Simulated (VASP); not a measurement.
# SnO in VASP: notebook

SnO is run at these levels: PBE+D3(BJ); tasks: single point.

Everything below comes from runs of VASP 6.6.1. Logs are shortened: lines on timing, memory, paths and dates and some standing lists are left out, and cuts for length are marked.

## (1) The cell of the first run

The cell holds a slab with vacuum, 4 atoms: a = 3.824 Å, b = 3.824 Å, c = 19.328 Å, α = 90.00°, β = 90.00°, γ = 90.00°.

## (2) Single point, PBE+D3(BJ)

The input, INCAR:

```
SYSTEM = SnO
PREC = Accurate ; ENCUT = 520
EDIFF = 1E-6 ; ISMEAR = 0
SIGMA = 0.05 ; LREAL = .False.
LASPH = .True. ; NELM = 60
ALGO = Normal ; ISIF = 2
LWAVE = .False. ; LCHARG = .False.
LDIPOL = .True. ; IDIPOL = 3
DIPOL = 0.5 0.5 0.500 ; GGA = PE
IVDW = 12 ; NBANDS = 28
```

The input, KPOINTS:

```
regular mesh
0
Gamma
  9 9 1
  0 0 0
```

The input, POSCAR:

```
SnO
1.0
    3.8237922489      0.0005979097      0.0000000000
   -0.0006369395      3.8237922426      0.0000000000
    0.0000000000      0.0000000000     19.3277038194
Sn O
2 2
Direct
    0.7630969031      0.2369030969      0.4388851697
    0.2630969065      0.7369030935      0.5611147933
    0.2623000940      0.2376999036      0.5000000185
    0.7623000964      0.7376999060      0.5000000185
```

Potentials or basis: VASP PAW PBE potentials, release 64 (Sn_d, O).

Launch:

```console
$ cat potpaw_PBE.64/Sn_d/POTCAR potpaw_PBE.64/O/POTCAR > POTCAR
$ mpirun -np 1 vasp_std > vasp.out
```

OUTCAR:

```text
SYSTEM = SnO
   PREC = Accurate
   ENCUT = 520
   EDIFF = 1E-6
   ISMEAR = 0
   LREAL = .False.
   LASPH = .True.
   NELM = 60
   ISIF = 2
   GGA = PE
   IVDW = 12
 IVDW          = 12

 ion  position               nearest neighbor table
   1  0.763  0.237  0.439-   3 2.24   4 2.24   3 2.25   4 2.25   2 3.59   2 3.59   2 3.59   2 3.59

   2  0.263  0.737  0.561-   4 2.24   3 2.24   4 2.25   3 2.25   1 3.59   1 3.59   1 3.59   1 3.59

   3  0.262  0.238  0.500-   2 2.24   1 2.24   2 2.25   1 2.25
   4  0.762  0.738  0.500-   2 2.24   1 2.24   2 2.25   1 2.25

  LATTYP: Found a base centered orthorhombic cell.
 ALAT       =     5.4076313259
 B/A-ratio  =     1.0000102071
 C/A-ratio  =     3.5741533871

  Lattice vectors:

 A1 = (   3.8237922489,   0.0005979097,   0.0000000000)
 A2 = (  -0.0006369395,   3.8237922426,   0.0000000000)
 A3 = (   0.0000000000,   0.0000000000,  19.3277038194)

Analysis of symmetry for initial positions (statically):
=====================================================================
 Subroutine PRICEL returns:
 Original cell was already a primitive cell.

 Routine SETGRP: Setting up the symmetry group for a
 base centered orthorhombic supercell.

 Subroutine GETGRP returns: Found  4 space group operations
 (whereof  2 operations were pure point group operations)
 out of a pool of  8 trial point group operations.

The static configuration has the point symmetry C_1h.
 The point group associated with its full space group is C_2v.

Analysis of symmetry for dynamics (positions and initial velocities):
=====================================================================
 Subroutine PRICEL returns:
 Original cell was already a primitive cell.

 Routine SETGRP: Setting up the symmetry group for a
 base centered orthorhombic supercell.

 Subroutine GETGRP returns: Found  4 space group operations
 (whereof  2 operations were pure point group operations)
 out of a pool of  8 trial point group operations.

The dynamic configuration has the point symmetry C_1h.
 The point group associated with its full space group is C_2v.

 Subroutine INISYM returns: Found  4 space group operations
 (whereof  2 operations are pure point group operations),
 and found     1 'primitive' translations

[... 100 lines left out ...]
   NSW    =      0    number of steps for IOM
   IBRION =     -1    ionic relax: 0-MD 1-quasi-New 2-CG
   NFREE  =      0    steps in history (QN), initial steepest desc. (CG)
   ISIF   =      2    stress and relaxation
   ISYM   =      2    0-nonsym 1-usesym 2-fastsym
   POTIM  = 0.5000    time-step for ionic-motion
   TEBEG  =    0.0;   TEEND  =   0.0 temperature during run
   PSTRESS=    0.0 pullay stress
   NELECT =      40.0000    total number of electrons
   NUPDOWN=      -1.0000    fix difference up-down
   EMIN   =  10.00;   EMAX   =-10.00  energy-range for DOS
   EFERMI =   0.00;   METHOD = LEGACY
   ISMEAR =     0;   SIGMA  =   0.05  broadening in eV -4-tet -1-fermi 0-gaus
   EFERMI_NEDOS =   21; number of points for ismear=-14 and -15
   IALGO  =     38    algorithm
   IMIX   =      4    mixing-type and parameters
     AMIX     =   0.40;   BMIX     =  1.00
     AMIX_MAG =   1.60;   BMIX_MAG =  1.00
  volume/ion in A,a.u.               =      70.65       476.77
  Fermi-wavevector in a.u.,A,eV,Ry     =   0.853176  1.612269  9.903803  0.727909
  Thomas-Fermi vector in A             =   1.969578
   LORBIT       =      0    0 simple, 1 ext, 2 COOP (PROOUT), +10 PAW based schemes
   GGA     = PE    functional components
   LHFCALC =     F    Hartree Fock is set to
   AEXX    =    0.0000 exact exchange contribution
   IVDW    =    12    specifies the selected vdW correction
   LEPSILON=     F    determine dielectric tensor
   LRPA    =     F    only Hartree local field effects (RPA)
 non-spin polarized calculation
 Gauss-broadening in eV      SIGMA  =   0.05
  energy-cutoff  :      520.00
  volume of cell :      282.60
 maximum number of plane-waves:      7634
   NGX = 15   NGY = 15   NGZ = 71

 number of electron      39.9999987 magnetization

 dipolmoment           0.000000      0.000000      0.000001 electrons x Angstroem

 Free energy of the ion-electron system (eV)
  ---------------------------------------------------
  ext. energy  EPLUGINS =         0.00000000
  ---------------------------------------------------
  free energy    TOTEN  =       -22.57945019 eV

  energy without entropy =      -22.57945019  energy(sigma->0) =      -22.57945019

 E-fermi :  -2.2600     XC(G=0):  -3.2787

 val. band max:       -2.5648823237   @ k =   0.2222   0.1111   0.0000
 cond. band min:       0.5108736594   @ k =  -0.4444   0.4444   0.0000
 fundamental gap:      3.0757559830
 Fermi energy:        -2.2599877149

 k-point     1 :       0.0000    0.0000    0.0000
  band No.  band energies     occupation
      1     -23.1466      2.00000
      2     -22.7884      2.00000
      3     -22.7510      2.00000
      4     -22.7510      2.00000
      5     -22.7360      2.00000
      6     -22.7061      2.00000
[... 733 lines left out ...]
     27       4.8066      0.00000
     28       4.8493      0.00000

 [... further k-points ...]

------------------------ aborting loop because EDIFF is reached ----------------------------------------

 vacuum level on the upper side and lower side of the slab       (xc-potential included)        -0.164        -0.164

 Edisp (eV)   -0.54833

 E8    (eV) :    -0.2477

  FORCE on cell =-STRESS in cart. coord.  units (eV):
  Direction    XX          YY          ZZ          XY          YZ          ZX
  --------------------------------------------------------------------------------------
  -------------------------------------------------------------------------------------
  Total       0.02531     0.02531     0.12369     0.00088     0.00000    -0.00000
  in kB       0.14347     0.14348     0.70126     0.00500     0.00000    -0.00000
  external pressure =        0.33 kB  Pullay stress =        0.00 kB

 VOLUME and BASIS-vectors are now :
 -----------------------------------------------------------------------------
  energy-cutoff  :      520.00
  volume of cell :      282.60
      direct lattice vectors                 reciprocal lattice vectors
     3.823792249  0.000597910  0.000000000     0.261520477  0.000043562  0.000000000
    -0.000636939  3.823792243  0.000000000    -0.000040893  0.261520478  0.000000000
     0.000000000  0.000000000 19.327703819     0.000000000  0.000000000  0.051739203

 POSITION                                       TOTAL-FORCE (eV/Angst)
 -----------------------------------------------------------------------------------
      2.91777      0.90632      8.48264        -0.010319      0.010316     -0.082192
      1.00556      2.81792     10.84506        -0.010319      0.010316      0.082192
      1.00283      0.90907      9.66385         0.010319     -0.010316      0.000000
      2.91441      2.82127      9.66385         0.010319     -0.010316      0.000000
 -----------------------------------------------------------------------------------
    total drift:                               -0.000412      0.000412     -0.000553

  FREE ENERGIE OF THE ION-ELECTRON SYSTEM (eV)
  ---------------------------------------------------
  free  energy   TOTEN  =       -23.1277801043 eV

  energy  without entropy=      -23.1277801043  energy(sigma->0) =      -23.12778010

 vacuum level on the upper side and lower side of the slab         2.710         2.710
```

stdout:

```text
POSCAR found type information on POSCAR SnO
 POSCAR found :  2 types and       4 ions
 scaLAPACK will be used
 LDA part: xc-table for (Slater+PW92), standard interpolation
 POSCAR, INCAR and KPOINTS ok, starting setup
 FFT: planning ... GRIDC
 FFT: planning ... GRID_SOFT
 FFT: planning ... GRID
 WAVECAR not read
 entering main loop
```

Wall time 5.9 min (1 thread of Intel Xeon Platinum 8259CL at 2.50GHz (Skylake/Cascade Lake), shared host); peak memory 0.42 GiB.

Results:

```yaml
Free_energy: -23.1278 eV
Largest_force: 0.083 eV/Å
Band_gap_on_the_k_mesh: 3.08 eV (least direct gap 3.13 eV)
Dispersion_energy_per_atom: -0.137 eV
```

Forces on the atoms (eV/Å):
```
Sn  -0.010  0.010 -0.082
Sn  -0.010  0.010  0.082
O    0.010 -0.010  0.000
O    0.010 -0.010  0.000
```

Caveat: spin-orbit coupling is left out, which moves the levels of the heavy elements.

## (3) Single point, PBE+D3(BJ)

This run uses another cell than the first one.

The input, INCAR:

```
PREC     = Accurate       # precision mode
ENCUT    = 520            # plane-wave cutoff, eV
EDIFF    = 1E-6           # SCF threshold, eV
ISMEAR   = 0              # smearing method
SIGMA    = 0.05           # smearing width, eV
LREAL    = F              # projectors in reciprocal space
LASPH    = T              # aspherical terms in the spheres
NELM     = 60             # most SCF steps
ALGO     = Normal         # electronic algorithm
ISIF     = 2              # what is computed and relaxed
LWAVE    = F              # write WAVECAR
LCHARG   = F              # write CHGCAR
LDIPOL   = T            
IDIPOL   = 3            
DIPOL    = 0.5 0.5 0.500
GGA      = PE             # functional
IVDW     = 12             # dispersion correction
NBANDS   = 28             # bands
```

The input, KPOINTS:

```
regular mesh
0
Gamma
  9 9 1
```

The input, POSCAR:

```
SnO
1.0
    3.8712032000      0.0000000000      0.0000000000
   -0.0012501600      3.8712030000      0.0000000000
    0.0000000000      0.0000000000     19.3277038194
Sn O
2 2
Direct
    0.7634530000      0.2365470000      0.4397832293
    0.2634530000      0.7365470000      0.5602167707
    0.2619440000      0.2380560000      0.5000000000
    0.7619440000      0.7380560000      0.5000000000
```

Potentials or basis: VASP PAW PBE potentials, release 64 (Sn_d, O).

Launch:

```console
$ cat potpaw_PBE.64/Sn_d/POTCAR potpaw_PBE.64/O/POTCAR > POTCAR
$ mpirun -np 1 vasp_std > vasp.out
```

Wall time 6.9 min (1 thread of Intel Xeon Platinum 8259CL at 2.50GHz (Skylake/Cascade Lake), shared host); peak memory 0.45 GiB.

Results (log left out):

- Free energy: -23.1169 eV
- Largest force: 0.114 eV/Å
- Band gap on the k mesh: 2.91 eV (least direct gap 2.94 eV)
- Dispersion energy per atom: -0.134 eV

Forces in eV/Å, atoms in the order of the input:
```
Sn  -0.018  0.018 -0.111
Sn  -0.018  0.018  0.111
O    0.018 -0.018  0.000
O    0.018 -0.018  0.000
```

Levels at points of the mesh, in eV from the valence-band top:
```csv
k point,band 17,band 18,band 19,band 20,band 21,band 22,band 23,band 24
"(0.00, 0.00, 0.00)",-2.08,-1.78,-1.78,-0.02,2.91,2.92,5.16,5.25
```

Caveat: spin-orbit coupling is left out, which moves the levels of the heavy elements.
